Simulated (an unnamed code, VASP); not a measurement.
**CuRu: VASP beside the unnamed code**

Contents of POSCAR:

```
CuRu
1.0
    2.9312613211      0.0000000000      0.0000000000
    0.0000000000      2.9312613211      0.0000000000
    0.0000000000      0.0000000000      2.9312613211
Cu Ru
1 1
Direct
    0.0000000000      0.0000000000      0.0000000000
    0.5000000000      0.5000000000      0.5000000000
```

Contents of INCAR.step1:

```
ALGO     = Normal         # electronic algorithm
EDIFF    = 1E-4           # SCF threshold, eV
ENCUT    = 600            # plane-wave cutoff, eV
GGA      = PE             # functional
ISMEAR   = 0              # smearing method
LASPH    = True           # aspherical terms in the spheres
LCHARG   = False          # write CHGCAR
LREAL    = False          # projectors in reciprocal space
LWAVE    = True           # write WAVECAR
NELM     = 60             # most SCF steps
PREC     = Accurate       # precision mode
SIGMA    = 0.1            # smearing width, eV
```

The input INCAR.step2:

```
ALGO     = Normal         # electronic algorithm
EDIFF    = 1E-7           # SCF threshold, eV
EDIFFG   = -0.01          # ionic threshold
ENCUT    = 600            # plane-wave cutoff, eV
IBRION   = 2              # ionic algorithm
ISIF     = 3              # what is computed and relaxed
ISMEAR   = 0              # smearing method
ISTART   = 1            
LASPH    = True           # aspherical terms in the spheres
LCHARG   = False          # write CHGCAR
LMIXTAU  = True         
LREAL    = False          # projectors in reciprocal space
LWAVE    = False          # write WAVECAR
METAGGA  = R2SCAN         # meta-GGA
NELM     = 60             # most SCF steps
NSW      = 100            # ionic steps
PREC     = Accurate       # precision mode
SIGMA    = 0.1            # smearing width, eV
```

Contents of KPOINTS:

```
k-points
0
Gamma
  18 18 18
```

Input for the unnamed code:

```yaml
crystal:
  lattice:
    - [2.9312613211, 0.0, 0.0]
    - [0.0, 2.9312613211, 0.0]
    - [0.0, 0.0, 2.9312613211]
  atoms:
    - { symbol: Cu, position: [0.0, 0.0, 0.0] }
    - { symbol: Ru, position: [0.5, 0.5, 0.5] }
basis:
  ecutwfc: 500
kpoints:
  mp_grid: { grid: [18, 18, 18] }
hamiltonian:
  xc: r2scan
scf:
  occupations: { method: gaussian, width: 0.1 }
output:
  forces: true
  stress: true
  eigenvalues: true
relax:
  adjacent_minimum: "off"
  f_tol: 0.01
  max_steps: 80
  cell: { stress_tol: 0.05 }
```

Alike in both runs: task relaxation of cell and atoms; functional r2SCAN; k mesh 18 × 18 × 18; occupations gaussian, width 0.1 eV; no spin polarisation.

|  | VASP | unnamed code |
| --- | --- | --- |
| version | VASP 6.6.1 | unnamed code |
| potentials or method | VASP PAW PBE potentials, release 64 (Cu, Ru_pv) | scalar-relativistic, plane waves, PAW |
| plane-wave cutoff (eV) | 600 | 500 |
| valence electrons in the cell | 25 | 35 |

The unnamed code gave:

```
gap on the k mesh at the Fermi level, each at its own relaxed structure (eV)  : none
relaxed volume (Å³/atom)                                                      : 12.53
relaxed length of the cell vector where the two differ most in proportion (Å) : 2.926
```

Question: Estimate VASP's values.

Answer: gap on the k mesh at the Fermi level, each at its own relaxed structure (eV): none; relaxed volume (Å³/atom): 12.58; relaxed length of the cell vector where the two differ most in proportion (Å): 2.930.

VASP's potentials were made for PBE, not for r2SCAN. A gap of «none» marks a metal or a gap that the smearing closes. VASP's potentials hold 25 valence electrons a cell and the unnamed code's 35, so a difference there can come from the potentials and not from the codes.

How long it took:

- unnamed code: 52 s of wall time on 1 thread of an AMD EPYC 7R43 (Zen 3), started by `dft run input.yaml --threads 1 --pin off --max-ram 2560MiB --backend cpu --events-out ev --progress --plain --runs-dir out`.

Each run was timed once on a shared host, so it is rough. The unnamed code's time covers its whole relaxation, of 4 steps. The unnamed code was a development build. These times show the scale of the cost.
